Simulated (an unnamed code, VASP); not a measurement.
## Two plane-wave programs on Si3As

```xyz
4
Lattice="0.0000 3.1816 3.1816 3.1816 0.0000 3.1816 3.1816 3.1816 0.0000" Properties=species:S:1:pos:R:3 pbc="T T T"
Si    1.5908    1.5908    1.5908
Si    3.1816    3.1816    3.1816
Si    4.7724    4.7724    4.7724
As    0.0000    0.0000    0.0000
```

Alike in both runs: functional PBE; k mesh 6 × 6 × 6; occupations gaussian, width 0.1 eV; no spin polarisation.

The unnamed code relaxed the structure, and its values are those at the end. VASP's run is a single point on that final structure, the one shown.

|  | VASP | unnamed code |
| --- | --- | --- |
| version | VASP 6.6.1 | unnamed code |
| potentials or method | VASP PAW PBE potentials, release 64 (Si, As) | scalar-relativistic, plane waves, PAW |
| plane-wave cutoff (eV) | 520 | 420 |
| valence electrons in the cell | 17 | 27 |

The unnamed code gave:

| Quantity | Value |
| --- | --- |
| gap on the k mesh at the Fermi level (eV) | none |
| pressure (GPa) | 0.0 |

Problem. Which values does VASP return?

Solution. gap on the k mesh at the Fermi level (eV): none; pressure (GPa): 0.1.

A gap of «none» marks a metal or a gap that the smearing closes. The functional is the same, so the differences come from potentials, cutoffs and numerics. VASP's potentials hold 17 valence electrons a cell and the unnamed code's 27, so a difference there can come from the potentials and not from the codes.

Time and hardware:

|  | unnamed code | VASP |
| --- | --- | --- |
| wall time | 2.4 s | not given |
| run on | 1 thread | 1 core |
| processor | AMD EPYC 9R45 (Zen 5) | virtual AMD Turin |
| launch command | `dft run input.yaml --threads 1 --pin off --max-ram 2560MiB --backend cpu --events-out ev --progress --plain --runs-dir out` | `mpirun -np 1 vasp_std > vasp.out` |

Each run was timed once on a shared host, so it is rough. The unnamed code's time covers its whole relaxation, of 4 steps. The unnamed code was a development build.
